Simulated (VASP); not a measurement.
Here is a VASP 6.6.1 calculation.

File INCAR:

```
SYSTEM = TiGe
ALGO = Normal
EDIFF = 1E-6
ENCUT = 500
GGA = PE
GGA_COMPAT = .False.
ISIF = 2
ISMEAR = 0
LASPH = .True.
LCHARG = .True.
LELF = .True.
LREAL = .False.
LVHAR = .True.
LWAVE = .False.
NBANDS = 20
NELM = 120
PREC = Accurate
SIGMA = 0.01
```

The input KPOINTS:

```
k-points
0
Gamma
  10 10 10
  0 0 0
```

Contents of POSCAR:

```
TiGe
1.0
    0.0000000000      2.8928761214      2.8928761214
    2.8928761214      0.0000000000      2.8928761214
    2.8928761214      2.8928761214      0.0000000000
Ti Ge
1 1
Direct
    0.0000000000      0.0000000000      0.0000000000
    0.2500000000      0.2500000000      0.2500000000
```

Potentials or basis: VASP PAW PBE potentials, release 64 (Ti_sv, Ge_d).

Launch:

```console
$ cat potpaw_PBE.64/Ti_sv/POTCAR potpaw_PBE.64/Ge_d/POTCAR > POTCAR
$ mpirun -np 1 vasp_std > vasp.out
```

Task: Predict the band gap on the k mesh.

Result: 0.20 eV.

Task: Estimate the pressure.

Result: 2.0 GPa.

A k mesh can miss the band edges.

The PBE single point behind this (2 atoms in its input) took 58 s of wall time on one MPI rank of Intel Xeon 8481C. The host was shared with other jobs, which can slow a run.
